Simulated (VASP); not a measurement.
# Cr in VASP: further runs

Runs on Cr. Level: PBE. Tasks: single point.

Program: VASP 6.6.1. These are calculated values, not measurements. Logs are shortened: lines on timing, memory, paths and dates and some standing lists are left out, and cuts for length are marked.

## (1) The cell of the first run

The typed cell holds 1 atom: a = 2.569 Å, b = 2.569 Å, c = 2.569 Å, α = 120.00°, β = 120.00°, γ = 90.01°.

## (2) Single point, PBE

Input file INCAR:

```
PREC = Accurate
ENCUT = 520
EDIFF = 1E-6
ISMEAR = 0
SIGMA = 0.15
LREAL = F
LASPH = T
NELM = 80
ALGO = Fast
ISIF = 2
LWAVE = F
LCHARG = F
GGA = PE
NBANDS = 12
```

Input file KPOINTS:

```
Automatic mesh
0
Gamma
  26 26 26
```

Input file POSCAR:

```
Cr
1.0
   -1.2846960778      1.2846960778      1.8165602540
    1.2846960778     -1.2846960778      1.8165602540
    1.2846960778      1.2846960778     -1.8165602540
Cr
1
Direct
    0.0000000000      0.0000000000      0.0000000000
```

Potentials or basis: VASP PAW PBE potentials, release 64 (Cr_pv).

The run is started by

```
$ cat potpaw_PBE.64/Cr_pv/POTCAR > POTCAR
$ mpirun -np 1 vasp_std > vasp.out
```

OUTCAR:

```text
PREC = Accurate
   ENCUT = 520
   EDIFF = 1E-6
   ISMEAR = 0
   LREAL = F
   LASPH = T
   NELM = 80
   ISIF = 2
   GGA = PE

 ion  position               nearest neighbor table
   1  0.000  0.000  0.000-

  LATTYP: Found a body centered tetragonal cell.
 ALAT       =     2.5693921556
 C/A-ratio  =     1.4140000000

  Lattice vectors:

 A1 = (  -1.2846960778,   1.2846960778,   1.8165602540)
 A2 = (   1.2846960778,  -1.2846960778,   1.8165602540)
 A3 = (   1.2846960778,   1.2846960778,  -1.8165602540)

Analysis of symmetry for initial positions (statically):
=====================================================================
 Subroutine PRICEL returns:
 Original cell was already a primitive cell.

 Routine SETGRP: Setting up the symmetry group for a
 body centered tetragonal supercell.

 Subroutine GETGRP returns: Found 16 space group operations
 (whereof 16 operations were pure point group operations)
 out of a pool of 16 trial point group operations.

The static configuration has the point symmetry D_4h.

Analysis of symmetry for dynamics (positions and initial velocities):
=====================================================================
 Subroutine PRICEL returns:
 Original cell was already a primitive cell.

 Routine SETGRP: Setting up the symmetry group for a
 body centered tetragonal supercell.

 Subroutine GETGRP returns: Found 16 space group operations
 (whereof 16 operations were pure point group operations)
 out of a pool of 16 trial point group operations.

The dynamic configuration has the point symmetry D_4h.

 Subroutine INISYM returns: Found 16 space group operations
 (whereof 16 operations are pure point group operations),
 and found     1 'primitive' translations

----------------------------------------------------------------------------------------

                                     Primitive cell

  volume of cell :      11.9925

  direct lattice vectors                    reciprocal lattice vectors
    -1.284696078  1.284696078  1.816560254     0.000000000  0.389197109  0.275245481
     1.284696078 -1.284696078  1.816560254     0.389197109  0.000000000  0.275245481
     1.284696078  1.284696078 -1.816560254     0.389197109  0.389197109  0.000000000

  length of vectors
     2.569198159  2.569198159  2.569198159     0.476691163  0.476691163  0.550407831

  position of ions in fractional coordinates (direct lattice)
     0.000000000  0.000000000  0.000000000

  ion indices of the primitive-cell ions
   primitive index   ion index
                 1           1

----------------------------------------------------------------------------------------

 KPOINTS: Automatic mesh

Automatic generation of k-mesh.
 Grid dimensions read from file:
 generate k-points for:   26   26   26

 Generating k-lattice:

  Cartesian coordinates                     Fractional coordinates (reciprocal lattice)
     0.000000000  0.014969120  0.010586365     0.038461538  0.000000000  0.000000000
     0.014969120  0.000000000  0.010586365     0.000000000  0.038461538  0.000000000
     0.014969120  0.014969120  0.000000000     0.000000000  0.000000000  0.038461538

  Length of vectors
     0.018334275  0.018334275  0.021169532

  Shift w.r.t. Gamma in fractional coordinates (k-lattice)
     0.000000000  0.000000000  0.000000000

 Subroutine IBZKPT returns following result:
 ===========================================

 Found   1330 irreducible k-points:

 Following reciprocal coordinates:
            Coordinates               Weight
  0.000000  0.000000  0.000000      1.000000
  0.038462 -0.000000  0.000000      8.000000
  0.076923 -0.000000  0.000000      8.000000
  0.115385 -0.000000  0.000000      8.000000
  0.153846  0.000000  0.000000      8.000000
  0.192308 -0.000000  0.000000      8.000000
[... 16 lines left out ...]
  0.346154  0.038462  0.000000     16.000000
  0.384615  0.038462  0.000000     16.000000
 [... further k-points ...]
   k-points           NKPTS =   1330   k-points in BZ     NKDIM =   1330   number of bands    NBANDS=     12
   number of dos      NEDOS =    301   number of ions     NIONS =      1
   total plane-waves  NPLWV =   8000
   dimension x,y,z NGX =    20 NGY =   20 NGZ =   20
   dimension x,y,z NGXF=    40 NGYF=   40 NGZF=   40
   ions per type =               1
   NGX,Y,Z   is equivalent  to a cutoff of  12.94, 12.94, 12.94 a.u.
   NGXF,Y,Z  is equivalent  to a cutoff of  25.88, 25.88, 25.88 a.u.
 SYSTEM =  unknown system
   PREC   = accura    normal or accurate (medium, high low for compatibility)
   ISTART =      0    job   : 0-new  1-cont  2-samecut
   ICHARG =      2    charge: 1-file 2-atom 10-const
   ISPIN  =      1    spin polarized calculation?
   LNONCOLLINEAR =      F non collinear calculations
   LSORBIT =      F    spin-orbit coupling
   LASPH  =      T    aspherical Exc in radial PAW
   ENCUT  =  520.0 eV  38.22 Ry    6.18 a.u.   4.78  4.78  4.78*2*pi/ulx,y,z
   NELM   =     80;   NELMIN=  2; NELMDL= -5     # of ELM steps
   EDIFF  = 0.1E-05   stopping-criterion for ELM
   LREAL  =      F    real-space projection
   EDIFFG = 0.1E-04   stopping-criterion for IOM
   NSW    =      0    number of steps for IOM
   IBRION =     -1    ionic relax: 0-MD 1-quasi-New 2-CG
   NFREE  =      0    steps in history (QN), initial steepest desc. (CG)
   ISIF   =      2    stress and relaxation
   ISYM   =      2    0-nonsym 1-usesym 2-fastsym
   POTIM  = 0.5000    time-step for ionic-motion
   TEBEG  =    0.0;   TEEND  =   0.0 temperature during run
   PSTRESS=    0.0 pullay stress
   NELECT =      12.0000    total number of electrons
   NUPDOWN=      -1.0000    fix difference up-down
   EMIN   =  10.00;   EMAX   =-10.00  energy-range for DOS
   EFERMI =   0.00;   METHOD = LEGACY
   ISMEAR =     0;   SIGMA  =   0.15  broadening in eV -4-tet -1-fermi 0-gaus
   EFERMI_NEDOS =   21; number of points for ismear=-14 and -15
   IALGO  =     68    algorithm
   IMIX   =      4    mixing-type and parameters
     AMIX     =   0.40;   BMIX     =  1.00
     AMIX_MAG =   1.60;   BMIX_MAG =  1.00
  volume/ion in A,a.u.               =      11.99        80.93
  Fermi-wavevector in a.u.,A,eV,Ry     =   1.637439  3.094310 36.480015  2.681205
  Thomas-Fermi vector in A             =   2.728578
   LORBIT       =      0    0 simple, 1 ext, 2 COOP (PROOUT), +10 PAW based schemes
   GGA     = PE    functional components
   LHFCALC =     F    Hartree Fock is set to
   AEXX    =    0.0000 exact exchange contribution
   IVDW    =     0    specifies the selected vdW correction
   LEPSILON=     F    determine dielectric tensor
   LRPA    =     F    only Hartree local field effects (RPA)
 non-spin polarized calculation
 RMM-DIIS sequential band-by-band and
 Gauss-broadening in eV      SIGMA  =   0.15
  energy-cutoff  :      520.00
  volume of cell :       11.99
 maximum number of plane-waves:       332
   NGX =  9   NGY =  9   NGZ =  9

 number of electron      12.0000008 magnetization

 Free energy of the ion-electron system (eV)
  ---------------------------------------------------
  ext. energy  EPLUGINS =         0.00000000
  ---------------------------------------------------
  free energy    TOTEN  =        -9.13205201 eV

  energy without entropy =       -9.11058238  energy(sigma->0) =       -9.12131720

 E-fermi :  10.2029     XC(G=0): -13.4428

 val. band max:       10.2025586842   @ k =   0.1154   0.1154   0.0000
 cond. band min:      10.2034495708   @ k =  -0.4231   0.0385  -0.0000
 fundamental gap:      0.0008908866
 Fermi energy:        10.2028688560

 k-point     1 :       0.0000    0.0000    0.0000
  band No.  band energies     occupation
      1     -32.1837      2.00000
      2     -32.1837      2.00000
      3     -32.1836      2.00000
      4       2.7338      2.00000
      5       9.7818      1.99993
      6       9.7818      1.99993
      7       9.7832      1.99992
      8      11.5143      0.00000
      9      11.5159      0.00000
     10      17.7125      0.00000
     11      29.9458      0.00000
     12      35.4975      0.00000

 k-point     2 :       0.0385   -0.0000    0.0000
  band No.  band energies     occupation
      1     -32.1960      2.00000
      2     -32.1853      2.00000
      3     -32.1852      2.00000
      4       2.7936      2.00000
      5       9.7535      1.99998
      6       9.8020      1.99984
      7       9.8029      1.99984
      8      11.5028      0.00000
      9      11.5043      0.00000
     10      17.7124      0.00000
     11      29.9690      0.00000
     12      34.9446      0.00000

 k-point     3 :       0.0769   -0.0000    0.0000
  band No.  band energies     occupation
      1     -32.2321      2.00000
      2     -32.1898      2.00000
      3     -32.1898      2.00000
      4       2.9710      2.00000
      5       9.6714      2.00000
      6       9.8588      1.99882
      7       9.8597      1.99879
      8      11.4724      0.00000
      9      11.4738      0.00000
     10      17.7123      0.00000
     11      30.0038      0.00000
     12      33.6566      0.00000
[... 286 lines left out ...]
 k-point    23 :       0.3462    0.0385    0.0000
  band No.  band energies     occupation
      1     -32.8511      2.00000
      2     -32.2846      2.00000
      3     -32.2650      2.00000
      4       6.0919      2.00000
      5       9.5906      2.00000
      6       9.8236      1.99965
      7       9.8655      1.99853
      8      12.1138      0.00000
      9      12.4491      0.00000
     10      17.7098      0.00000
     11      22.1900      0.00000
     12      29.5505      0.00000

 k-point    24 :       0.3846    0.0385    0.0000
  band No.  band energies     occupation
      1     -32.9165      2.00000
      2     -32.2920      2.00000
      3     -32.2753      2.00000
      4       6.2646      2.00000
      5       9.7181      2.00000
      6       9.7868      1.99991
      7      10.0551      1.83635
      8      12.3403      0.00000
      9      12.6553      0.00000
     10      17.7083      0.00000
     11      21.0397      0.00000
     12      29.2479      0.00000

 [... further k-points ...]
[... 5 lines left out ...]
  --------------------------------------------------------------------------------------
  -------------------------------------------------------------------------------------
  Total       -0.1873584     -0.1873584     -0.1909520      0.0000000      0.0000000     -0.0000000
  in kB      -25.0307062    -25.0307062    -25.5108125      0.0000000      0.0000000     -0.0000000
  external PRESSURE =     -25.1907416 kB  Pullay stress =       0.0000000 kB

 VOLUME and BASIS-vectors are now :
 -----------------------------------------------------------------------------
  energy-cutoff  :      520.00
  volume of cell :       11.99
      direct lattice vectors                 reciprocal lattice vectors
    -1.284696078  1.284696078  1.816560254     0.000000000  0.389197109  0.275245481
     1.284696078 -1.284696078  1.816560254     0.389197109  0.000000000  0.275245481
     1.284696078  1.284696078 -1.816560254     0.389197109  0.389197109  0.000000000

 POSITION                                       TOTAL-FORCE (eV/Angst)
 -----------------------------------------------------------------------------------
      0.00000      0.00000      0.00000        -0.000000     -0.000000     -0.000000
 -----------------------------------------------------------------------------------
    total drift:                                0.000000     -0.000000      0.000000

  FREE ENERGIE OF THE ION-ELECTRON SYSTEM (eV)
  ---------------------------------------------------
  free  energy   TOTEN  =        -9.1320520082 eV

  energy  without entropy=       -9.1105823842  energy(sigma->0) =       -9.12131720
```

It took 5.2 min on 1 thread of AMD EPYC 7R43 (Zen 3), shared host; peak memory 0.25 GiB.

Results:

- Free energy: -9.1321 eV
- Pressure: -2.5 GPa
- Band gap on the k mesh: zero (band 6 reaches 12.67 eV, above the bottom of band 7 at 9.78 eV)

Levels at points of the mesh, in eV from the Fermi level:
```csv
k point,band 4,band 5,band 6,band 7,band 8,band 9
"(0.00, 0.00, 0.00)",-7.47,-0.42,-0.42,-0.42,1.31,1.31
"(0.50, 0.00, 0.00)",-3.86,-0.54,-0.54,0.81,2.49,2.49
"(0.50, 0.50, 0.00)",-4.05,-3.22,2.47,2.80,2.80,3.66
"(0.50, 0.50, 0.50)",-4.05,-3.22,2.47,2.80,2.80,3.66
```

Caveat: the run has no spin polarisation. Spin polarisation is off, so any magnetic state and its effect on volume and gap are missing.

## (3) Single point, PBE

Input file INCAR:

```
SYSTEM = Cr
PREC     = Accurate       ! precision mode
ENCUT    = 520            ! plane-wave cutoff, eV
EDIFF    = 1E-6           ! SCF threshold, eV
ISMEAR   = 0              ! smearing method
SIGMA    = 0.15           ! smearing width, eV
LREAL    = .FALSE.        ! projectors in reciprocal space
LASPH    = .TRUE.         ! aspherical terms in the spheres
NELM     = 100            ! most SCF steps
ALGO     = Fast           ! electronic algorithm
ISIF     = 2              ! what is computed and relaxed
LWAVE    = .FALSE.        ! write WAVECAR
LCHARG   = .FALSE.        ! write CHGCAR
GGA      = PE             ! functional
NBANDS   = 12             ! bands
```

Input file KPOINTS:

```
regular mesh
0
G
  26 26 26
  0 0 0
```

Input file POSCAR:

```
Cr
1.0
   -1.2596593511      1.2596593511      1.8894890267
    1.2596593511     -1.2596593511      1.8894890267
    1.2596593511      1.2596593511     -1.8894890267
Cr
1
Direct
    0.0000000000      0.0000000000      0.0000000000
```

Potentials or basis: VASP PAW PBE potentials, release 64 (Cr_pv).

The run is started by

```
$ cat potpaw_PBE.64/Cr_pv/POTCAR > POTCAR
$ mpirun -np 1 vasp_std > vasp.out
```

It took 5.1 min on 1 thread of AMD EPYC 7R43 (Zen 3), shared host; peak memory 0.25 GiB.

The run converged. Its results:

* Free energy: -9.1546 eV
* Pressure: -2.8 GPa
* Band gap on the k mesh: zero (band 6 reaches 12.69 eV, above the bottom of band 7 at 9.93 eV)

Stress tensor (GPa, compression positive):
```
-7.17  0.00  0.00
 0.00 -7.17  0.00
 0.00  0.00  5.99
```

Levels at points of the mesh, in eV from the Fermi level:
```
           k point  band 4  band 5  band 6  band 7  band 8  band 9
(0.00, 0.00, 0.00)   -7.52   -0.82   -0.29   -0.29    0.92    1.54
(0.50, 0.00, 0.00)   -3.92   -0.87   -0.31    0.77    2.32    2.53
(0.50, 0.50, 0.00)   -4.10   -3.29    2.36    2.53    2.95    4.09
(0.50, 0.50, 0.50)   -4.10   -3.20    2.44    2.71    2.71    2.72
```

Caveat: the run has no spin polarisation. Spin polarisation is off, so any magnetic state and its effect on volume and gap are missing.
